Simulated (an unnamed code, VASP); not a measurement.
# Two plane-wave programs on Ag2Pb

```
Pb Ag
1.0
     5.48577    0.00000    0.00000
     0.00000    5.48577    0.00000
     0.00000    0.00000    5.48577
Pb Ag
2 4
Direct
  0.00000 0.00000 0.00000
  0.50000 0.50000 0.50000
  0.25000 0.25000 0.25000
  0.75000 0.75000 0.25000
  0.25000 0.75000 0.75000
  0.75000 0.25000 0.75000
```

Alike in both runs: task single point; functional PBEsol; k mesh 5 × 5 × 5; no spin polarisation.

|  | VASP | unnamed code |
| --- | --- | --- |
| version | VASP 6.6.1 | unnamed code |
| potentials or method | VASP PAW PBE potentials, release 64 (Pb_d, Ag) | PAW plane waves |
| plane-wave cutoff (eV) | 520 | 420 |
| occupations | methfessel-paxton of order 1, width 0.066 eV | cold, width 0.066 eV |
| valence electrons in the cell | 72 | 104 |

The unnamed code gave:

* pressure (GPa): 20.5

**Question.** Estimate VASP's values.

**Answer.** Pressure (GPa): 20.6.

VASP's potentials were made for PBE, not for PBEsol. VASP's potentials hold 72 valence electrons a cell and the unnamed code's 104, so a difference there can come from the potentials and not from the codes.

Neither program's run includes spin-orbit coupling.
